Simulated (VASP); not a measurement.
# InAs (F-43m) in VASP: single point with LDA

Aim: the single point of InAs with LDA.

Everything below comes from runs of VASP 6.6.1. Logs are shortened: lines on timing, memory, paths and dates and some standing lists are left out, and cuts for length are marked.

### Step 1. The cell of the first run

Symmetry: F-43m, No. 216, cubic system. The conventional cell has a = 6.026 Å, b = 6.026 Å, c = 6.026 Å, α = 90.00°, β = 90.00°, γ = 90.00°. Within 3.4 Å of In (site symmetry -43m) lie 4 As at 2.61 Å. Within 3.4 Å of As (site symmetry -43m) lie 4 In at 2.61 Å.

### Step 2. Single point, LDA

The input, INCAR:

```
PREC = Accurate ; ENCUT = 500
EDIFF = 1E-6 ; ISMEAR = 0
SIGMA = 0.1 ; LREAL = F
LASPH = T ; NELM = 120
ALGO = Normal ; ISIF = 2
LWAVE = F ; LCHARG = T
LELF = T ; LVHAR = T
NBANDS = 16 ; GGA_COMPAT = F
```

The input, KPOINTS:

```
Automatic mesh
0
Gamma
  12 12 12
```

The input, POSCAR:

```
InAs
1.0
    0.0000000000      3.0130177010      3.0130177010
    3.0130177010      0.0000000000      3.0130177010
    3.0130177010      3.0130177010      0.0000000000
In As
1 1
Direct
    0.0000000000      0.0000000000      0.0000000000
    0.2500000000      0.2500000000      0.2500000000
```

Potentials or basis: VASP PAW LDA potentials, release 64 (In_d, As).

Started as:

```bash
$ cat potpaw_LDA.64/In_d/POTCAR potpaw_LDA.64/As/POTCAR > POTCAR
$ mpirun -np 1 vasp_std > vasp.out
```

OUTCAR:

```text
PREC = Accurate
   ENCUT = 500
   EDIFF = 1E-6
   ISMEAR = 0
   LREAL = F
   LASPH = T
   NELM = 120
   ISIF = 2

 ion  position               nearest neighbor table
   1  0.000  0.000  0.000-   2 2.61   2 2.61   2 2.61   2 2.61
   2  0.250  0.250  0.250-   1 2.61   1 2.61   1 2.61   1 2.61

  LATTYP: Found a face centered cubic cell.
 ALAT       =     6.0260354020

  Lattice vectors:

 A1 = (   0.0000000000,   3.0130177010,   3.0130177010)
 A2 = (   3.0130177010,   0.0000000000,   3.0130177010)
 A3 = (   3.0130177010,   3.0130177010,   0.0000000000)

Analysis of symmetry for initial positions (statically):
=====================================================================
 Subroutine PRICEL returns:
 Original cell was already a primitive cell.

 Routine SETGRP: Setting up the symmetry group for a
 face centered cubic supercell.

 Subroutine GETGRP returns: Found 24 space group operations
 (whereof 24 operations were pure point group operations)
 out of a pool of 48 trial point group operations.

The static configuration has the point symmetry T_d .

Analysis of symmetry for dynamics (positions and initial velocities):
=====================================================================
 Subroutine PRICEL returns:
 Original cell was already a primitive cell.

 Routine SETGRP: Setting up the symmetry group for a
 face centered cubic supercell.

 Subroutine GETGRP returns: Found 24 space group operations
 (whereof 24 operations were pure point group operations)
 out of a pool of 48 trial point group operations.

The dynamic configuration has the point symmetry T_d .

 Subroutine INISYM returns: Found 24 space group operations
 (whereof 24 operations are pure point group operations),
 and found     1 'primitive' translations

----------------------------------------------------------------------------------------

                                     Primitive cell

  volume of cell :      54.7060

  direct lattice vectors                    reciprocal lattice vectors
     0.000000000  3.013017701  3.013017701    -0.165946586  0.165946586  0.165946586
     3.013017701  0.000000000  3.013017701     0.165946586 -0.165946586  0.165946586
     3.013017701  3.013017701  0.000000000     0.165946586  0.165946586 -0.165946586

  length of vectors
     4.261050496  4.261050496  4.261050496     0.287427918  0.287427918  0.287427918

  position of ions in fractional coordinates (direct lattice)
     0.000000000  0.000000000  0.000000000
     0.250000000  0.250000000  0.250000000

  ion indices of the primitive-cell ions
   primitive index   ion index
                 1           1
                 2           2

----------------------------------------------------------------------------------------

 KPOINTS: Automatic mesh

Automatic generation of k-mesh.
 Grid dimensions read from file:
 generate k-points for:   12   12   12

 Generating k-lattice:

  Cartesian coordinates                     Fractional coordinates (reciprocal lattice)
    -0.013828882  0.013828882  0.013828882     0.083333333  0.000000000  0.000000000
     0.013828882 -0.013828882  0.013828882     0.000000000  0.083333333  0.000000000
     0.013828882  0.013828882 -0.013828882     0.000000000  0.000000000  0.083333333

  Length of vectors
     0.023952326  0.023952326  0.023952326

  Shift w.r.t. Gamma in fractional coordinates (k-lattice)
     0.000000000  0.000000000  0.000000000

 Subroutine IBZKPT returns following result:
 ===========================================

 Found     72 irreducible k-points:

 Following reciprocal coordinates:
            Coordinates               Weight
  0.000000  0.000000  0.000000      1.000000
  0.083333  0.000000  0.000000      8.000000
  0.166667  0.000000  0.000000      8.000000
  0.250000  0.000000  0.000000      8.000000
  0.333333  0.000000  0.000000      8.000000
  0.416667  0.000000  0.000000      8.000000
[... 16 lines left out ...]
  0.500000  0.166667  0.000000     24.000000
 -0.416667  0.166667  0.000000     24.000000
 [... further k-points ...]
   k-points           NKPTS =     72   k-points in BZ     NKDIM =     72   number of bands    NBANDS=     16
   number of dos      NEDOS =    301   number of ions     NIONS =      2
   total plane-waves  NPLWV =  32768
   dimension x,y,z NGX =    32 NGY =   32 NGZ =   32
   dimension x,y,z NGXF=    64 NGYF=   64 NGZF=   64
   ions per type =               1   1
   NGX,Y,Z   is equivalent  to a cutoff of  12.48, 12.48, 12.48 a.u.
   NGXF,Y,Z  is equivalent  to a cutoff of  24.97, 24.97, 24.97 a.u.
 SYSTEM =  unknown system
   PREC   = accura    normal or accurate (medium, high low for compatibility)
   ISTART =      0    job   : 0-new  1-cont  2-samecut
   ICHARG =      2    charge: 1-file 2-atom 10-const
   ISPIN  =      1    spin polarized calculation?
   LNONCOLLINEAR =      F non collinear calculations
   LSORBIT =      F    spin-orbit coupling
   LASPH  =      T    aspherical Exc in radial PAW
   ENCUT  =  500.0 eV  36.75 Ry    6.06 a.u.   7.77  7.77  7.77*2*pi/ulx,y,z
   NELM   =    120;   NELMIN=  2; NELMDL= -5     # of ELM steps
   EDIFF  = 0.1E-05   stopping-criterion for ELM
   LREAL  =      F    real-space projection
[... 7 lines left out ...]
   TEBEG  =    0.0;   TEEND  =   0.0 temperature during run
   PSTRESS=    0.0 pullay stress
   NELECT =      18.0000    total number of electrons
   NUPDOWN=      -1.0000    fix difference up-down
   EMIN   =  10.00;   EMAX   =-10.00  energy-range for DOS
   EFERMI =   0.00;   METHOD = LEGACY
   ISMEAR =     0;   SIGMA  =   0.10  broadening in eV -4-tet -1-fermi 0-gaus
   EFERMI_NEDOS =   21; number of points for ismear=-14 and -15
   IALGO  =     38    algorithm
   IMIX   =      4    mixing-type and parameters
     AMIX     =   0.40;   BMIX     =  1.00
     AMIX_MAG =   1.60;   BMIX_MAG =  1.00
  volume/ion in A,a.u.               =      27.35       184.59
  Fermi-wavevector in a.u.,A,eV,Ry     =   1.130197  2.135762 17.379324  1.277344
  Thomas-Fermi vector in A             =   2.266892
   LORBIT       =      0    0 simple, 1 ext, 2 COOP (PROOUT), +10 PAW based schemes
   GGA     = CA    functional components
   LHFCALC =     F    Hartree Fock is set to
   AEXX    =    0.0000 exact exchange contribution
   IVDW    =     0    specifies the selected vdW correction
   LEPSILON=     F    determine dielectric tensor
   LRPA    =     F    only Hartree local field effects (RPA)
 non-spin polarized calculation
 Gauss-broadening in eV      SIGMA  =   0.10
  energy-cutoff  :      500.00
  volume of cell :       54.71
 maximum number of plane-waves:      1411
   NGX = 15   NGY = 15   NGZ = 15

 number of electron      17.9999992 magnetization

 Free energy of the ion-electron system (eV)
  ---------------------------------------------------
  ext. energy  EPLUGINS =         0.00000000
  ---------------------------------------------------
  free energy    TOTEN  =        -9.02984274 eV

  energy without entropy =       -9.02969363  energy(sigma->0) =       -9.02976818

 E-fermi :   4.5021     XC(G=0):  -9.4570

 val. band max:        4.4445764107   @ k =   0.0000   0.0000   0.0000
 cond. band min:       5.1877308603   @ k =   0.0833   0.0000   0.0000
 fundamental gap:      0.7431544496
 Fermi energy:         4.5021367849

 k-point     1 :       0.0000    0.0000    0.0000
  band No.  band energies     occupation
      1      -9.9339      2.00000
      2      -9.9339      2.00000
      3      -9.9339      2.00000
      4      -9.8009      2.00000
      5      -9.8009      2.00000
      6      -7.5377      2.00000
[... 8 lines left out ...]
     15      14.1900      0.00000
     16      14.1900      0.00000

 k-point     2 :       0.0833    0.0000    0.0000
  band No.  band energies     occupation
      1      -9.9441      2.00000
      2      -9.9310      2.00000
      3      -9.9310      2.00000
      4      -9.8010      2.00000
      5      -9.8010      2.00000
      6      -7.4631      2.00000
[... 8 lines left out ...]
     15      13.5491      0.00000
     16      13.5491      0.00000

 k-point     3 :       0.1667    0.0000    0.0000
  band No.  band energies     occupation
      1      -9.9709      2.00000
      2      -9.9236      2.00000
      3      -9.9236      2.00000
      4      -9.8009      2.00000
      5      -9.8009      2.00000
      6      -7.2477      2.00000
[... 8 lines left out ...]
     15      13.0288      0.00000
     16      13.0288      0.00000

 k-point     4 :       0.2500    0.0000    0.0000
  band No.  band energies     occupation
      1     -10.0053      2.00000
      2      -9.9144      2.00000
      3      -9.9144      2.00000
      4      -9.7997      2.00000
      5      -9.7997      2.00000
      6      -6.9177      2.00000
[... 8 lines left out ...]
     15      12.9897      0.00000
     16      12.9897      0.00000

 k-point     5 :       0.3333    0.0000    0.0000
  band No.  band energies     occupation
      1     -10.0374      2.00000
      2      -9.9067      2.00000
      3      -9.9067      2.00000
      4      -9.7970      2.00000
      5      -9.7970      2.00000
      6      -6.5257      2.00000
[... 8 lines left out ...]
     15      13.5071      0.00000
     16      13.5071      0.00000

 k-point     6 :       0.4167    0.0000    0.0000
  band No.  band energies     occupation
      1     -10.0598      2.00000
      2      -9.9021      2.00000
      3      -9.9021      2.00000
      4      -9.7939      2.00000
      5      -9.7939      2.00000
      6      -6.1738      2.00000
[... 8 lines left out ...]
     15      14.4340      0.00000
     16      14.4340      0.00000

 k-point     7 :       0.5000    0.0000    0.0000
  band No.  band energies     occupation
      1     -10.0678      2.00000
      2      -9.9006      2.00000
      3      -9.9006      2.00000
      4      -9.7925      2.00000
      5      -9.7925      2.00000
      6      -6.0233      2.00000
[... 8 lines left out ...]
     15      15.1817      0.00000
     16      15.1817      0.00000

 k-point     8 :       0.0833    0.0833    0.0000
  band No.  band energies     occupation
      1      -9.9506      2.00000
      2      -9.9284      2.00000
      3      -9.9284      2.00000
      4      -9.8030      2.00000
      5      -9.7993      2.00000
      6      -7.4384      2.00000
[... 8 lines left out ...]
     15      12.8319      0.00000
     16      14.2646      0.00000

 k-point     9 :       0.1667    0.0833    0.0000
  band No.  band energies     occupation
      1      -9.9725      2.00000
      2      -9.9223      2.00000
      3      -9.9209      2.00000
      4      -9.8050      2.00000
      5      -9.7977      2.00000
      6      -7.2702      2.00000
[... 8 lines left out ...]
     15      13.1561      0.00000
     16      13.8555      0.00000
[... 172 lines left out ...]
 k-point    19 :       0.1667    0.1667    0.0000
  band No.  band energies     occupation
      1      -9.9924      2.00000
      2      -9.9131      2.00000
      3      -9.9131      2.00000
      4      -9.8096      2.00000
      5      -9.7949      2.00000
      6      -7.1526      2.00000
[... 8 lines left out ...]
     15      13.7523      0.00000
     16      14.4861      0.00000

 k-point    20 :       0.2500    0.1667    0.0000
  band No.  band energies     occupation
      1     -10.0187      2.00000
      2      -9.9045      2.00000
      3      -9.9030      2.00000
      4      -9.8131      2.00000
      5      -9.7922      2.00000
      6      -6.9077      2.00000
[... 8 lines left out ...]
     15      14.4006      0.00000
     16      14.4401      0.00000

 k-point    21 :       0.3333    0.1667    0.0000
  band No.  band energies     occupation
      1     -10.0448      2.00000
      2      -9.8982      2.00000
      3      -9.8939      2.00000
      4      -9.8139      2.00000
      5      -9.7899      2.00000
      6      -6.5676      2.00000
[... 8 lines left out ...]
     15      14.4109      0.00000
     16      14.5975      0.00000

 k-point    22 :       0.4167    0.1667    0.0000
  band No.  band energies     occupation
      1     -10.0655      2.00000
      2      -9.8947      2.00000
      3      -9.8882      2.00000
      4      -9.8110      2.00000
      5      -9.7887      2.00000
      6      -6.1970      2.00000
[... 8 lines left out ...]
     15      14.4819      0.00000
     16      15.2356      0.00000

 k-point    23 :       0.5000    0.1667    0.0000
  band No.  band energies     occupation
      1     -10.0770      2.00000
      2      -9.8936      2.00000
      3      -9.8862      2.00000
      4      -9.8057      2.00000
      5      -9.7902      2.00000
      6      -5.9151      2.00000
[... 8 lines left out ...]
     15      14.7772      0.00000
     16      15.3026      0.00000

 k-point    24 :      -0.4167    0.1667    0.0000
  band No.  band energies     occupation
      1     -10.0768      2.00000
      2      -9.8941      2.00000
      3      -9.8878      2.00000
      4      -9.8005      2.00000
      5      -9.7946      2.00000
      6      -5.8705      2.00000
[... 8 lines left out ...]
     15      14.1236      0.00000
     16      14.4981      0.00000

 [... further k-points ...]

------------------------ aborting loop because EDIFF is reached ----------------------------------------

  FORCE on cell =-STRESS in cart. coord.  units (eV):
  Direction    XX          YY          ZZ          XY          YZ          ZX
  --------------------------------------------------------------------------------------
  -------------------------------------------------------------------------------------
  Total        0.0492002      0.0492002      0.0492002      0.0000000     -0.0000000     -0.0000000
  in kB        1.4409272      1.4409272      1.4409272      0.0000000     -0.0000000     -0.0000000
  external PRESSURE =       1.4409272 kB  Pullay stress =       0.0000000 kB

 VOLUME and BASIS-vectors are now :
 -----------------------------------------------------------------------------
  energy-cutoff  :      500.00
  volume of cell :       54.71
      direct lattice vectors                 reciprocal lattice vectors
     0.000000000  3.013017701  3.013017701    -0.165946586  0.165946586  0.165946586
     3.013017701  0.000000000  3.013017701     0.165946586 -0.165946586  0.165946586
     3.013017701  3.013017701  0.000000000     0.165946586  0.165946586 -0.165946586

 POSITION                                       TOTAL-FORCE (eV/Angst)
 -----------------------------------------------------------------------------------
      0.00000      0.00000      0.00000        -0.000000     -0.000000     -0.000000
      1.50651      1.50651      1.50651         0.000000      0.000000      0.000000
 -----------------------------------------------------------------------------------
    total drift:                               -0.000000     -0.000000     -0.000000

  FREE ENERGIE OF THE ION-ELECTRON SYSTEM (eV)
  ---------------------------------------------------
  free  energy   TOTEN  =        -9.0298427423 eV

  energy  without entropy=       -9.0296936258  energy(sigma->0) =       -9.02976818
```

Run time: 60 s. Hardware: 1 thread of Intel Xeon 8481C, shared host; peak memory 0.19 GiB.

Results:

```
Free energy            : -9.0298 eV
Pressure               : 0.1 GPa
Band gap on the k mesh : zero (filled and empty bands touch)
```

Levels at points of the mesh, in eV from the Fermi level:
```
           k point  band 6  band 7  band 8  band 9  band 10  band 11  band 12  band 13
(0.00, 0.00, 0.00)  -12.04   -0.40   -0.06   -0.06    -0.06     3.77     3.77     3.77
(0.50, 0.00, 0.00)  -10.53   -5.95   -1.07   -1.07     0.77     4.56     4.56     6.64
(0.50, 0.50, 0.00)   -9.97   -6.02   -2.44   -2.44     1.35     1.90     9.01     9.15
```

Caveat: semilocal functionals underestimate gaps, and a narrow one can read as zero; spin-orbit coupling is left out, which moves the levels of the heavy elements.

The gap in the log of VASP goes by the Fermi energy; the results here count the filled bands.